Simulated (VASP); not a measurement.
# Mo in VASP: single point with PBE

Aim: the single point of Mo with PBE.

Everything below comes from runs of VASP 6.6.1. Logs are shortened: lines on timing, memory, paths and dates and some standing lists are left out, and cuts for length are marked.

### 1 The cell of the first run

The cell holds a molecule in a box, 1 atom: a = 15.000 Å, b = 15.500 Å, c = 16.000 Å, α = 90.00°, β = 90.00°, γ = 90.00°.

### 2 Single point, PBE, collinear spin

INCAR

```
SYSTEM = Mo
PREC     = Accurate       ! precision mode
ENCUT    = 400            ! plane-wave cutoff, eV
EDIFF    = 1E-6           ! SCF threshold, eV
ISMEAR   = 0              ! smearing method
SIGMA    = 0.005          ! smearing width, eV
LREAL    = .FALSE.        ! projectors in reciprocal space
LASPH    = .TRUE.         ! aspherical terms in the spheres
NELM     = 200            ! most SCF steps
ALGO     = Normal         ! electronic algorithm
ISIF     = 2              ! what is computed and relaxed
LWAVE    = .FALSE.        ! write WAVECAR
LCHARG   = .FALSE.        ! write CHGCAR
ISPIN    = 2              ! spin polarisation
MAGMOM   = 6              ! initial moments
LORBIT   = 11             ! projections on sites
LMAXMIX  = 4              ! l up to which the mixer works
GGA      = PE             ! functional
NBANDS   = 17             ! bands
ISYM     = 0            
GGA_COMPAT= .FALSE.      
NELMDL   = -8
```

KPOINTS

```
Automatic mesh
0
G
  1 1 1
  0 0 0
```

POSCAR

```
Mo
1.0
   15.0000000000      0.0000000000      0.0000000000
    0.0000000000     15.5000000000      0.0000000000
    0.0000000000      0.0000000000     16.0000000000
Mo
1
Direct
    0.5000000000      0.5000000000      0.5000000000
```

Potentials or basis: VASP PAW PBE potentials, release 64 (Mo_sv).

On the command line:

```bash
$ cat potpaw_PBE.64/Mo_sv/POTCAR > POTCAR
$ mpirun -np 1 vasp_gam > vasp.out
```

OUTCAR:

```text
SYSTEM = Mo
   PREC = Accurate
   ENCUT = 400
   EDIFF = 1E-6
   ISMEAR = 0
   LREAL = .FALSE.
   LASPH = .TRUE.
   NELM = 200
   ISIF = 2
   ISPIN = 2
   LORBIT = 11
   GGA = PE
   ISYM = 0
   NELMDL = -8

 ion  position               nearest neighbor table
   1  0.500  0.500  0.500-

IMPORTANT INFORMATION: All symmetrisations will be switched off!
NOSYMM: (Re-)initialisation of all symmetry stuff for point group C_1.

----------------------------------------------------------------------------------------

                                     Primitive cell

  volume of cell :    3720.0000

  direct lattice vectors                    reciprocal lattice vectors
    15.000000000  0.000000000  0.000000000     0.066666667  0.000000000  0.000000000
     0.000000000 15.500000000  0.000000000     0.000000000  0.064516129  0.000000000
     0.000000000  0.000000000 16.000000000     0.000000000  0.000000000  0.062500000

  length of vectors
    15.000000000 15.500000000 16.000000000     0.066666667  0.064516129  0.062500000

  position of ions in fractional coordinates (direct lattice)
     0.500000000  0.500000000  0.500000000

  ion indices of the primitive-cell ions
   primitive index   ion index
                 1           1

----------------------------------------------------------------------------------------

 KPOINTS: Automatic mesh

Automatic generation of k-mesh.
 Grid dimensions read from file:
 generate k-points for:    1    1    1

 Generating k-lattice:

  Cartesian coordinates                     Fractional coordinates (reciprocal lattice)
     0.066666667  0.000000000  0.000000000     1.000000000  0.000000000  0.000000000
     0.000000000  0.064516129  0.000000000     0.000000000  1.000000000  0.000000000
     0.000000000  0.000000000  0.062500000     0.000000000  0.000000000  1.000000000

  Length of vectors
     0.066666667  0.064516129  0.062500000

  Shift w.r.t. Gamma in fractional coordinates (k-lattice)
     0.000000000  0.000000000  0.000000000

 Subroutine IBZKPT returns following result:
 ===========================================

 Found      1 irreducible k-points:

 Following reciprocal coordinates:
            Coordinates               Weight
  0.000000  0.000000  0.000000      1.000000
   k-points           NKPTS =      1   k-points in BZ     NKDIM =      1   number of bands    NBANDS=     17
   number of dos      NEDOS =    301   number of ions     NIONS =      1
   total plane-waves  NPLWV = ******
   dimension x,y,z NGX =    98 NGY =  108 NGZ =  108
   dimension x,y,z NGXF=   196 NGYF=  216 NGZF=  216
   ions per type =               1
   NGX,Y,Z   is equivalent  to a cutoff of  10.86, 11.58, 11.22 a.u.
   NGXF,Y,Z  is equivalent  to a cutoff of  21.72, 23.17, 22.44 a.u.
 SYSTEM =  Mo
   PREC   = accura    normal or accurate (medium, high low for compatibility)
   ISTART =      0    job   : 0-new  1-cont  2-samecut
   ICHARG =      2    charge: 1-file 2-atom 10-const
   ISPIN  =      2    spin polarized calculation?
   LNONCOLLINEAR =      F non collinear calculations
   LSORBIT =      F    spin-orbit coupling
   LASPH  =      T    aspherical Exc in radial PAW
   ENCUT  =  400.0 eV  29.40 Ry    5.42 a.u.  24.46 25.28 26.09*2*pi/ulx,y,z
   NELM   =    200;   NELMIN=  2; NELMDL= -8     # of ELM steps
   EDIFF  = 0.1E-05   stopping-criterion for ELM
   LREAL  =      F    real-space projection
   EDIFFG = 0.1E-04   stopping-criterion for IOM
   NSW    =      0    number of steps for IOM
   IBRION =     -1    ionic relax: 0-MD 1-quasi-New 2-CG
   NFREE  =      0    steps in history (QN), initial steepest desc. (CG)
   ISIF   =      2    stress and relaxation
   ISYM   =      0    0-nonsym 1-usesym 2-fastsym
   POTIM  = 0.5000    time-step for ionic-motion
   TEBEG  =    0.0;   TEEND  =   0.0 temperature during run
   PSTRESS=    0.0 pullay stress
   NELECT =      14.0000    total number of electrons
   NUPDOWN=      -1.0000    fix difference up-down
   EMIN   =  10.00;   EMAX   =-10.00  energy-range for DOS
   EFERMI =   0.00;   METHOD = LEGACY
   ISMEAR =     0;   SIGMA  =   0.01  broadening in eV -4-tet -1-fermi 0-gaus
   EFERMI_NEDOS =   21; number of points for ismear=-14 and -15
   IALGO  =     38    algorithm
   IMIX   =      4    mixing-type and parameters
     AMIX     =   0.40;   BMIX     =  1.00
     AMIX_MAG =   1.60;   BMIX_MAG =  1.00
  volume/ion in A,a.u.               =    3720.00     25103.80
  Fermi-wavevector in a.u.,A,eV,Ry     =   0.254646  0.481211  0.882263  0.064844
  Thomas-Fermi vector in A             =   1.076024
   LORBIT       =     11    0 simple, 1 ext, 2 COOP (PROOUT), +10 PAW based schemes
   GGA     = PE    functional components
   LHFCALC =     F    Hartree Fock is set to
   AEXX    =    0.0000 exact exchange contribution
   IVDW    =     0    specifies the selected vdW correction
   LEPSILON=     F    determine dielectric tensor
   LRPA    =     F    only Hartree local field effects (RPA)
 spin polarized calculation
 Gauss-broadening in eV      SIGMA  =   0.01
  energy-cutoff  :      400.00
  volume of cell :     3720.00
 maximum number of plane-waves:     33758
 NGX is ok and might be reduce to    98

 number of electron      14.0000003 magnetization       6.0000002

 Free energy of the ion-electron system (eV)
  ---------------------------------------------------
  ext. energy  EPLUGINS =         0.00000000
  ---------------------------------------------------
  free energy    TOTEN  =        -4.64523984 eV

  energy without entropy =       -4.64523984  energy(sigma->0) =       -4.64523984

 E-fermi :  -4.3910     XC(G=0):  -0.2427

 val. band max:       -4.4856728345   @ k =   0.0000   0.0000   0.0000
 cond. band min:      -1.5887557023   @ k =   0.0000   0.0000   0.0000
 fundamental gap:      2.8969171322
 Fermi energy:        -4.3909514560

 spin component 1

 k-point     1 :       0.0000    0.0000    0.0000
  band No.  band energies     occupation
      1     -64.6917      1.00000
      2     -38.9832      1.00000
      3     -38.9832      1.00000
      4     -38.9832      1.00000
      5      -4.5371      1.00000
      6      -4.4857      1.00000
[... 9 lines left out ...]
     16       0.4812      0.00000
     17       0.6032      0.00000
 Fermi energy:        -4.3909514560

 spin component 2

 k-point     1 :       0.0000    0.0000    0.0000
  band No.  band energies     occupation
      1     -62.0242      1.00000
      2     -35.9974      1.00000
      3     -35.9974      1.00000
      4     -35.9974      1.00000
      5      -1.5888      0.00000
      6      -1.0978      0.00000
[... 9 lines left out ...]
     16       0.7205      0.00000
     17       0.9299      0.00000

------------------------ aborting loop because EDIFF is reached ----------------------------------------

  FORCE on cell =-STRESS in cart. coord.  units (eV):
  Direction    XX          YY          ZZ          XY          YZ          ZX
  --------------------------------------------------------------------------------------
  -------------------------------------------------------------------------------------
  Total       -0.1096335     -0.1098363     -0.1093016      0.0000000     -0.0000000     -0.0000000
  in kB       -0.0472184     -0.0473057     -0.0470754      0.0000000     -0.0000000     -0.0000000
  external PRESSURE =      -0.0471998 kB  Pullay stress =       0.0000000 kB

 VOLUME and BASIS-vectors are now :
 -----------------------------------------------------------------------------
  energy-cutoff  :      400.00
  volume of cell :     3720.00
      direct lattice vectors                 reciprocal lattice vectors
    15.000000000  0.000000000  0.000000000     0.066666667  0.000000000  0.000000000
     0.000000000 15.500000000  0.000000000     0.000000000  0.064516129  0.000000000
     0.000000000  0.000000000 16.000000000     0.000000000  0.000000000  0.062500000

 POSITION                                       TOTAL-FORCE (eV/Angst)
 -----------------------------------------------------------------------------------
      7.50000      7.75000      8.00000        -0.000000     -0.000000     -0.000000
 -----------------------------------------------------------------------------------
    total drift:                               -0.000000     -0.000000     -0.000000

  FREE ENERGIE OF THE ION-ELECTRON SYSTEM (eV)
  ---------------------------------------------------
  free  energy   TOTEN  =        -4.6452398410 eV

  energy  without entropy=       -4.6452398410  energy(sigma->0) =       -4.64523984

 total charge

# of ion       s       p       d       tot
------------------------------------------
    1        2.268   5.941   4.022  12.231

 magnetization (x)

# of ion       s       p       d       tot
------------------------------------------
    1        0.274   0.015   4.022   4.310
```

It took 9.6 min on 1 thread of Intel Xeon 8481C, shared host; peak memory 2.4 GiB.

Results:

```yaml
Free_energy: -4.6452 eV
Gap_between_the_frontier_levels: 2.90 eV
Net_moment: 6.00 μB per cell
Site_moments: Mo +4.31 μB
Valence_electrons_inside_the_program's_atomic_spheres: Mo 12.23
```

Levels at points of the mesh, in eV from the valence-band top:
Spin up:
```tsv
k point	band 8	band 9	band 10	band 11	band 12	band 13
(0.00, 0.00, 0.00)	0.00	0.00	0.00	3.27	3.27	3.27
```
Spin down:
```
           k point  band 1  band 2  band 3  band 4  band 5  band 6  band 7  band 8
(0.00, 0.00, 0.00)  -57.54  -31.51  -31.51  -31.51    2.90    3.39    3.39    3.39
```
